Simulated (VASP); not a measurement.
# SrAl2O5 (P4/mmm) in VASP: single point with PBE

Aim: the single point of SrAl2O5 with PBE.

Program: VASP 6.6.1. These are calculated values, not measurements. Logs are shortened: lines on timing, memory, paths and dates and some standing lists are left out, and cuts for length are marked.

### Step 1. The cell of the first run

It takes space group P4/mmm (No. 123, tetragonal). The conventional cell has a = 3.647 Å, b = 3.647 Å, c = 8.251 Å, α = 90.00°, β = 90.00°, γ = 90.00°. Sr (site symmetry 4/mmm) has 12 O at 2.58 to 2.78 Å and 8 Al at 3.20 Å within 3.4 Å. Within 2.4 Å of Al (site symmetry 4mm) lie 5 O at 1.84 to 1.89 Å. O (site symmetry 4/mmm) has 2 Al at 1.89 Å and 4 Sr at 2.58 Å within 2.6 Å. Within 2.4 Å of O (site symmetry 2mm) lie 2 Al at 1.84 Å.

### Step 2. Single point, PBE

File INCAR:

```
SYSTEM = SrAl2O5
PREC     = Accurate       ! precision mode
ENCUT    = 600            ! plane-wave cutoff, eV
EDIFF    = 1E-6           ! SCF threshold, eV
ISMEAR   = 0              ! smearing method
SIGMA    = 0.2            ! smearing width, eV
LREAL    = .FALSE.        ! projectors in reciprocal space
LASPH    = .TRUE.         ! aspherical terms in the spheres
NELM     = 120            ! most SCF steps
ALGO     = Normal         ! electronic algorithm
ISIF     = 2              ! what is computed and relaxed
LWAVE    = .FALSE.        ! write WAVECAR
LCHARG   = .FALSE.        ! write CHGCAR
GGA      = PE             ! functional
NBANDS   = 33             ! bands
GGA_COMPAT= .FALSE.
```

File KPOINTS:

```
Automatic mesh
0
G
  4 4 2
  0 0 0
```

File POSCAR:

```
SrAl2O5
1.0
    3.6473686672      0.0000000000      0.0000000000
    0.0000000000      3.6473686672      0.0000000000
    0.0000000000      0.0000000000      8.2510465014
Sr Al O
1 2 5
Direct
    0.5000000000      0.5000000000      0.5000000000
    0.0000000000      0.0000000000      0.7292765053
    0.0000000000      0.0000000000      0.2707234947
    0.0000000000      0.0000000000      0.5000000000
    0.0000000000      0.5000000000      0.7544933612
    0.5000000000      0.0000000000      0.7544933612
    0.0000000000      0.5000000000      0.2455066388
    0.5000000000      0.0000000000      0.2455066388
```

Potentials or basis: VASP PAW PBE potentials, release 64 (Sr_sv, Al, O).

Command:

```bash
$ cat potpaw_PBE.64/Sr_sv/POTCAR potpaw_PBE.64/Al/POTCAR potpaw_PBE.64/O/POTCAR > POTCAR
$ mpirun -np 1 vasp_std > vasp.out
```

OUTCAR:

```text
SYSTEM = SrAl2O5
   PREC = Accurate
   ENCUT = 600
   EDIFF = 1E-6
   ISMEAR = 0
   LREAL = .FALSE.
   LASPH = .TRUE.
   NELM = 120
   ISIF = 2
   GGA = PE

 ion  position               nearest neighbor table
   1  0.500  0.500  0.500-   4 2.58   4 2.58   4 2.58   4 2.58   8 2.78   5 2.78   6 2.78   8 2.78
                             6 2.78   5 2.78   7 2.78   7 2.78   2 3.20   3 3.20   3 3.20   3 3.20
   2  0.000  0.000  0.729-   5 1.84   6 1.84   5 1.84   6 1.84   4 1.89   1 3.20   1 3.20   1 3.20
                             1 3.20
   3  0.000  0.000  0.271-   7 1.84   8 1.84   7 1.84   8 1.84   4 1.89   1 3.20   1 3.20   1 3.20
                             1 3.20
   4  0.000  0.000  0.500-   2 1.89   3 1.89   1 2.58   1 2.58   1 2.58   1 2.58
   5  0.000  0.500  0.754-   2 1.84   2 1.84   1 2.78   1 2.78
   6  0.500  0.000  0.754-   2 1.84   2 1.84   1 2.78   1 2.78
   7  0.000  0.500  0.246-   3 1.84   3 1.84   1 2.78   1 2.78
   8  0.500  0.000  0.246-   3 1.84   3 1.84   1 2.78   1 2.78

  LATTYP: Found a simple tetragonal cell.
 ALAT       =     3.6473686672
 C/A-ratio  =     2.2621915288

  Lattice vectors:

 A1 = (   3.6473686672,   0.0000000000,   0.0000000000)
 A2 = (   0.0000000000,   3.6473686672,   0.0000000000)
 A3 = (   0.0000000000,   0.0000000000,   8.2510465014)

Analysis of symmetry for initial positions (statically):
=====================================================================
 Subroutine PRICEL returns:
 Original cell was already a primitive cell.

 Routine SETGRP: Setting up the symmetry group for a
 simple tetragonal supercell.

 Subroutine GETGRP returns: Found 16 space group operations
 (whereof 16 operations were pure point group operations)
 out of a pool of 16 trial point group operations.

The static configuration has the point symmetry D_4h.

Analysis of symmetry for dynamics (positions and initial velocities):
=====================================================================
 Subroutine PRICEL returns:
 Original cell was already a primitive cell.

 Routine SETGRP: Setting up the symmetry group for a
 simple tetragonal supercell.

 Subroutine GETGRP returns: Found 16 space group operations
 (whereof 16 operations were pure point group operations)
 out of a pool of 16 trial point group operations.

The dynamic configuration has the point symmetry D_4h.

 Subroutine INISYM returns: Found 16 space group operations
 (whereof 16 operations are pure point group operations),
 and found     1 'primitive' translations

----------------------------------------------------------------------------------------

                                     Primitive cell

  volume of cell :     109.7661

  direct lattice vectors                    reciprocal lattice vectors
     3.647368667  0.000000000  0.000000000     0.274170256  0.000000000  0.000000000
     0.000000000  3.647368667  0.000000000     0.000000000  0.274170256  0.000000000
     0.000000000  0.000000000  8.251046501     0.000000000  0.000000000  0.121196748

  length of vectors
     3.647368667  3.647368667  8.251046501     0.274170256  0.274170256  0.121196748

  position of ions in fractional coordinates (direct lattice)
     0.500000000  0.500000000  0.500000000
     0.000000000  0.000000000  0.729276505
     0.000000000  0.000000000  0.270723495
     0.000000000  0.000000000  0.500000000
     0.000000000  0.500000000  0.754493361
     0.500000000  0.000000000  0.754493361
     0.000000000  0.500000000  0.245506639
     0.500000000  0.000000000  0.245506639

  ion indices of the primitive-cell ions
   primitive index   ion index
                 1           1
                 2           2
                 3           3
                 4           4
                 5           5
                 6           6
                 7           7
                 8           8

----------------------------------------------------------------------------------------

 KPOINTS: Automatic mesh

Automatic generation of k-mesh.
 Grid dimensions read from file:
 generate k-points for:    4    4    2

 Generating k-lattice:

  Cartesian coordinates                     Fractional coordinates (reciprocal lattice)
     0.068542564  0.000000000  0.000000000     0.250000000  0.000000000  0.000000000
     0.000000000  0.068542564  0.000000000     0.000000000  0.250000000  0.000000000
     0.000000000  0.000000000  0.060598374     0.000000000  0.000000000  0.500000000

  Length of vectors
     0.068542564  0.068542564  0.060598374

  Shift w.r.t. Gamma in fractional coordinates (k-lattice)
     0.000000000  0.000000000  0.000000000

 Subroutine IBZKPT returns following result:
 ===========================================

 Found     12 irreducible k-points:

 Following reciprocal coordinates:
            Coordinates               Weight
  0.000000  0.000000  0.000000      1.000000
  0.250000  0.000000  0.000000      4.000000
  0.500000  0.000000  0.000000      2.000000
  0.250000  0.250000  0.000000      4.000000
  0.500000  0.250000  0.000000      4.000000
  0.500000  0.500000  0.000000      1.000000
  0.000000  0.000000  0.500000      1.000000
  0.250000  0.000000  0.500000      4.000000
  0.500000  0.000000  0.500000      2.000000
  0.250000  0.250000  0.500000      4.000000
  0.500000  0.250000  0.500000      4.000000
  0.500000  0.500000  0.500000      1.000000
   k-points           NKPTS =     12   k-points in BZ     NKDIM =     12   number of bands    NBANDS=     33
   number of dos      NEDOS =    301   number of ions     NIONS =      8
   total plane-waves  NPLWV =  63000
   dimension x,y,z NGX =    30 NGY =   30 NGZ =   70
   dimension x,y,z NGXF=    60 NGYF=   60 NGZF=  140
   ions per type =               1   2   5
   NGX,Y,Z   is equivalent  to a cutoff of  13.67, 13.67, 14.10 a.u.
   NGXF,Y,Z  is equivalent  to a cutoff of  27.35, 27.35, 28.21 a.u.
 SYSTEM =  SrAl2O5
   PREC   = accura    normal or accurate (medium, high low for compatibility)
   ISTART =      0    job   : 0-new  1-cont  2-samecut
   ICHARG =      2    charge: 1-file 2-atom 10-const
   ISPIN  =      1    spin polarized calculation?
   LNONCOLLINEAR =      F non collinear calculations
   LSORBIT =      F    spin-orbit coupling
   LASPH  =      T    aspherical Exc in radial PAW
   ENCUT  =  600.0 eV  44.10 Ry    6.64 a.u.   7.28  7.28 16.48*2*pi/ulx,y,z
   NELM   =    120;   NELMIN=  2; NELMDL= -5     # of ELM steps
   EDIFF  = 0.1E-05   stopping-criterion for ELM
   LREAL  =      F    real-space projection
   EDIFFG = 0.1E-04   stopping-criterion for IOM
   NSW    =      0    number of steps for IOM
   IBRION =     -1    ionic relax: 0-MD 1-quasi-New 2-CG
   NFREE  =      0    steps in history (QN), initial steepest desc. (CG)
   ISIF   =      2    stress and relaxation
   ISYM   =      2    0-nonsym 1-usesym 2-fastsym
   POTIM  = 0.5000    time-step for ionic-motion
   TEBEG  =    0.0;   TEEND  =   0.0 temperature during run
   PSTRESS=    0.0 pullay stress
   NELECT =      46.0000    total number of electrons
   NUPDOWN=      -1.0000    fix difference up-down
   EMIN   =  10.00;   EMAX   =-10.00  energy-range for DOS
   EFERMI =   0.00;   METHOD = LEGACY
   ISMEAR =     0;   SIGMA  =   0.20  broadening in eV -4-tet -1-fermi 0-gaus
   EFERMI_NEDOS =   21; number of points for ismear=-14 and -15
   IALGO  =     38    algorithm
   IMIX   =      4    mixing-type and parameters
     AMIX     =   0.40;   BMIX     =  1.00
     AMIX_MAG =   1.60;   BMIX_MAG =  1.00
  volume/ion in A,a.u.               =      13.72        92.59
  Fermi-wavevector in a.u.,A,eV,Ry     =   1.225099  2.315102 20.420556  1.500868
  Thomas-Fermi vector in A             =   2.360150
   LORBIT       =      0    0 simple, 1 ext, 2 COOP (PROOUT), +10 PAW based schemes
   GGA     = PE    functional components
   LHFCALC =     F    Hartree Fock is set to
   AEXX    =    0.0000 exact exchange contribution
   IVDW    =     0    specifies the selected vdW correction
   LEPSILON=     F    determine dielectric tensor
   LRPA    =     F    only Hartree local field effects (RPA)
 non-spin polarized calculation
 Gauss-broadening in eV      SIGMA  =   0.20
  energy-cutoff  :      600.00
  volume of cell :      109.77
 maximum number of plane-waves:      3692
 NGX is ok and might be reduce to    30

 number of electron      45.9999977 magnetization

 Free energy of the ion-electron system (eV)
  ---------------------------------------------------
  ext. energy  EPLUGINS =         0.00000000
  ---------------------------------------------------
  free energy    TOTEN  =       -52.11014349 eV

  energy without entropy =      -51.99160104  energy(sigma->0) =      -52.05087226

 E-fermi :   1.2583     XC(G=0):  -9.3092

 val. band max:        1.1384472542   @ k =   0.5000   0.5000   0.5000
 cond. band min:       1.3299587223   @ k =   0.2500   0.2500   0.5000
 fundamental gap:      0.1915114681
 Fermi energy:         1.2582578712

 k-point     1 :       0.0000    0.0000    0.0000
  band No.  band energies     occupation
      1     -30.9101      2.00000
      2     -16.6263      2.00000
      3     -16.6211      2.00000
      4     -15.0206      2.00000
      5     -14.4768      2.00000
      6     -14.4603      2.00000
[... 25 lines left out ...]
     32      10.4118      0.00000
     33      10.8310      0.00000

 k-point     2 :       0.2500    0.0000    0.0000
  band No.  band energies     occupation
      1     -30.8839      2.00000
      2     -16.5121      2.00000
      3     -16.3137      2.00000
      4     -15.2934      2.00000
      5     -14.7585      2.00000
      6     -14.7246      2.00000
[... 25 lines left out ...]
     32      11.0888      0.00000
     33      11.5170      0.00000

 k-point     3 :       0.5000    0.0000    0.0000
  band No.  band energies     occupation
      1     -30.8574      2.00000
      2     -16.4599      2.00000
      3     -15.5468      2.00000
      4     -15.5265      2.00000
      5     -15.3699      2.00000
      6     -15.0067      2.00000
[... 25 lines left out ...]
     32      11.7519      0.00000
     33      12.1927      0.00000

 k-point     4 :       0.2500    0.2500    0.0000
  band No.  band energies     occupation
      1     -30.8598      2.00000
      2     -16.3482      2.00000
      3     -16.0446      2.00000
      4     -15.1936      2.00000
      5     -15.0315      2.00000
      6     -14.9064      2.00000
[... 25 lines left out ...]
     32      11.9079      0.00000
     33      12.2012      0.00000

 k-point     5 :       0.5000    0.2500    0.0000
  band No.  band energies     occupation
      1     -30.8355      2.00000
      2     -16.1365      2.00000
      3     -15.4276      2.00000
      4     -15.4189      2.00000
      5     -15.4135      2.00000
      6     -15.0205      2.00000
[... 172 lines left out ...]
 k-point    10 :       0.2500    0.2500    0.5000
  band No.  band energies     occupation
      1     -30.8598      2.00000
      2     -16.3435      2.00000
      3     -16.0528      2.00000
      4     -15.1890      2.00000
      5     -15.0267      2.00000
      6     -14.9117      2.00000
[... 25 lines left out ...]
     32      12.0865      0.00000
     33      12.5790      0.00000

 k-point    11 :       0.5000    0.2500    0.5000
  band No.  band energies     occupation
      1     -30.8355      2.00000
      2     -16.1343      2.00000
      3     -15.4340      2.00000
      4     -15.4207      2.00000
      5     -15.4126      2.00000
      6     -15.0158      2.00000
[... 25 lines left out ...]
     32      11.7818      0.00000
     33      13.0852      0.00000

 k-point    12 :       0.5000    0.5000    0.5000
  band No.  band energies     occupation
      1     -30.8133      2.00000
      2     -15.4758      2.00000
      3     -15.4758      2.00000
      4     -15.3412      2.00000
      5     -15.3010      2.00000
      6     -15.3010      2.00000
[... 25 lines left out ...]
     32      12.8192      0.00000
     33      13.5679      0.00000

------------------------ aborting loop because EDIFF is reached ----------------------------------------

  FORCE on cell =-STRESS in cart. coord.  units (eV):
  Direction    XX          YY          ZZ          XY          YZ          ZX
  --------------------------------------------------------------------------------------
  -------------------------------------------------------------------------------------
  Total       -0.0651735     -0.0651735      0.2810356      0.0000000      0.0000000     -0.0000000
  in kB       -0.9512905     -0.9512905      4.1020753      0.0000000      0.0000000     -0.0000000
  external PRESSURE =       0.7331648 kB  Pullay stress =       0.0000000 kB

 VOLUME and BASIS-vectors are now :
 -----------------------------------------------------------------------------
  energy-cutoff  :      600.00
  volume of cell :      109.77
      direct lattice vectors                 reciprocal lattice vectors
     3.647368667  0.000000000  0.000000000     0.274170256  0.000000000  0.000000000
     0.000000000  3.647368667  0.000000000     0.000000000  0.274170256  0.000000000
     0.000000000  0.000000000  8.251046501     0.000000000  0.000000000  0.121196748

 POSITION                                       TOTAL-FORCE (eV/Angst)
 -----------------------------------------------------------------------------------
      1.82368      1.82368      4.12552        -0.000000     -0.000000      0.000000
      0.00000      0.00000      6.01729         0.000000     -0.000000      0.027821
      0.00000      0.00000      2.23375        -0.000000      0.000000     -0.027821
      0.00000      0.00000      4.12552        -0.000000     -0.000000      0.000000
      0.00000      1.82368      6.22536        -0.000000      0.000000     -0.003359
      1.82368      0.00000      6.22536         0.000000     -0.000000     -0.003359
      0.00000      1.82368      2.02569        -0.000000      0.000000      0.003359
      1.82368      0.00000      2.02569        -0.000000     -0.000000      0.003359
 -----------------------------------------------------------------------------------
    total drift:                                0.000000      0.000000      0.000000

  FREE ENERGIE OF THE ION-ELECTRON SYSTEM (eV)
  ---------------------------------------------------
  free  energy   TOTEN  =       -52.1101434898 eV

  energy  without entropy=      -51.9916010371  energy(sigma->0) =      -52.05087226
```

It took 59 s on 1 thread of Intel Xeon 8481C, shared host; peak memory 0.26 GiB.

What came out:

```
Free energy            : -52.1101 eV
Pressure               : 0.1 GPa
Largest force          : 0.028 eV/Å
Band gap on the k mesh : zero (bands 23 and 24 overlap by 1.27 eV)
```

Forces on the atoms (eV/Å):
```
Sr   0.000  0.000  0.000
Al   0.000  0.000  0.028
Al   0.000  0.000 -0.028
O    0.000  0.000  0.000
O    0.000  0.000 -0.003
O    0.000  0.000 -0.003
O    0.000  0.000  0.003
O    0.000  0.000  0.003
```

Caveat: the k points lie up to 0.43 Å⁻¹ apart, too coarse for converged energies and pressures of a metal.

The gap in the log of VASP goes by the Fermi energy; the results here count the filled bands.